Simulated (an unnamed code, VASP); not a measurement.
**Ni in VASP and in the unnamed code**

```xyz
2
Lattice="0.0000 -1.7935 -1.7935 -3.5870 -1.7935 -1.7935 0.0000 1.7935 -1.7935" Properties=species:S:1:pos:R:3 pbc="T T T"
Ni    0.0000    0.0000    0.0000
Ni   -1.7935    0.0000   -1.7935
```

Alike in both runs: task single point; functional LDA; k mesh 11 × 7 × 9; occupations fermi-dirac, width 0.05 eV; collinear spin.

```csv
,VASP,unnamed code
version,VASP 6.6.1,unnamed code
potentials or method,"VASP PAW LDA potentials, release 64 (Ni)","PAW, plane waves, scalar-relativistic"
plane-wave cutoff (eV),520,420
valence electrons in the cell,20,36
```

```tsv
	VASP	unnamed code	unnamed code less VASP
pressure (GPa)	-25.2	-25.5	-0.29
traceless stress, the component that is largest in VASP (GPa)	0.28	0.29	+0.012
net moment per atom (μB)	0.60	0.61	+0.012
size of the moment on the site where the two differ most (μB)	0.60	0.64	+0.034
```

LDA's correlation is that of Perdew and Zunger in VASP and of Perdew and Wang (1992) in the unnamed code. Site moments also hang on the region over which each program counts them. VASP's potentials hold 20 valence electrons a cell and the unnamed code's 36, so a difference there can come from the potentials and not from the codes.
